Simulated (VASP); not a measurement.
Write the native input for VASP 6.6.1 that does the following.

| Item | Value |
| --- | --- |
| Task | single point |
| Functional | LDA |
| Potentials or basis | VASP PAW LDA potentials, release 64 (Ta_pv, As) |
| Cutoff | 520 eV |
| k mesh | 11 × 11 × 11 |
| Occupations | fermi-dirac, width 0.05 eV |
| Spin | no spin polarisation |
| Hubbard terms | Ta d U = 4.0 eV |
| Dipole correction | no |
| Further INCAR settings | ALGO = Normal; EDIFF = 1e-06; NBANDS = 24 |

The structure of TaAs lies in POSCAR:

```
TaAs
1.0
   -1.7218133622      1.7218133622      5.8679415361
    1.7218133622     -1.7218133622      5.8679415361
    1.7218133622      1.7218133622     -5.8679415361
Ta As
2 2
Direct
    0.4999673000      0.4999673000      0.0000000000
    0.2499673000      0.7499673000      0.5000000000
    0.0826321200      0.0826321200      0.0000000000
    0.8326321200      0.3326321200      0.5000000000
```

These files were run (other wordings do the same):

INCAR

```
SYSTEM = TaAs
ALGO = Normal ; EDIFF = 1E-6
ENCUT = 520 ; ISIF = 2
ISMEAR = -1 ; LASPH = .TRUE.
LCHARG = .FALSE. ; LDAU = .TRUE.
LDAUJ = 0 0 ; LDAUL = 2 -1
LDAUPRINT = 1 ; LDAUTYPE = 2
LDAUU = 4 0 ; LMAXMIX = 4
LREAL = .FALSE. ; LWAVE = .FALSE.
NBANDS = 24 ; NELM = 150
PREC = Accurate ; SIGMA = 0.05
```

KPOINTS

```
k-points
0
G
  11 11 11
  0 0 0
```

Potentials or basis: VASP PAW LDA potentials, release 64 (Ta_pv, As).

Launch:

```sh
$ cat potpaw_LDA.64/Ta_pv/POTCAR potpaw_LDA.64/As/POTCAR > POTCAR
$ mpirun -np 1 vasp_std > vasp.out
```

Results of the run:

```
Pressure               : -0.3 GPa
Largest force          : 0.021 eV/Å
Band gap on the k mesh : zero (bands 16 and 17 overlap by 0.01 eV)
```

Caveat: spin-orbit coupling is left out, which moves the levels of the heavy elements; U without spin polarisation on a metal has little footing; the U is typed as a test and isn't derived for this compound.

It took 15 min on 1 thread of Intel Xeon 8259CL (shared host), peak memory 0.36 GiB.
